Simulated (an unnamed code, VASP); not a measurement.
**One calculation of SiC, two programs**

```
Si C
1.0
     2.89401    0.00000    0.00000
    -1.44700    2.50628    0.00000
     0.00000    0.00000    5.14641
Si C
2 2
Direct
  0.33333 0.66667 0.00963
  0.66667 0.33333 0.50963
  0.33333 0.66667 0.37537
  0.66667 0.33333 0.87537
```

Alike in both runs: functional LDA; k mesh 12 × 12 × 6; occupations gaussian, width 0.05 eV; no spin polarisation.

The unnamed code relaxed the structure, and its values are those at the end. VASP's run is a single point on that final structure, the one shown.

|  | VASP | unnamed code |
| --- | --- | --- |
| version | VASP 6.6.1 | unnamed code |
| potentials or method | VASP PAW LDA potentials, release 64 (Si, C), cutoff 520 eV | scalar-relativistic, plane waves, PAW |
| valence electrons in the cell | 16 | 16 |

```tsv
	VASP	unnamed code	unnamed code less VASP
gap on the k mesh at the Fermi level (eV)	1.17	1.20	+0.021
least direct gap on the mesh (eV)	4.26	4.27	+0.018
pressure (GPa)	23.6	23.2	-0.41
```

LDA's correlation is that of Perdew and Zunger in VASP and of Perdew and Wang (1992) in the unnamed code. The unnamed code's warnings: stress scf threshold loose.

Run times:

- unnamed code: 39 s of wall time on 1 thread of an Arm Neoverse N1, started by `dft run input.yaml --threads 1 --pin off --max-ram 2048MiB --backend cpu --events-out ev --progress --plain --runs-dir out`.

Each run was timed once on a shared host, so it is rough. The unnamed code's time covers its whole relaxation, of 5 steps. The unnamed code was a development build. These times show the scale of the cost.
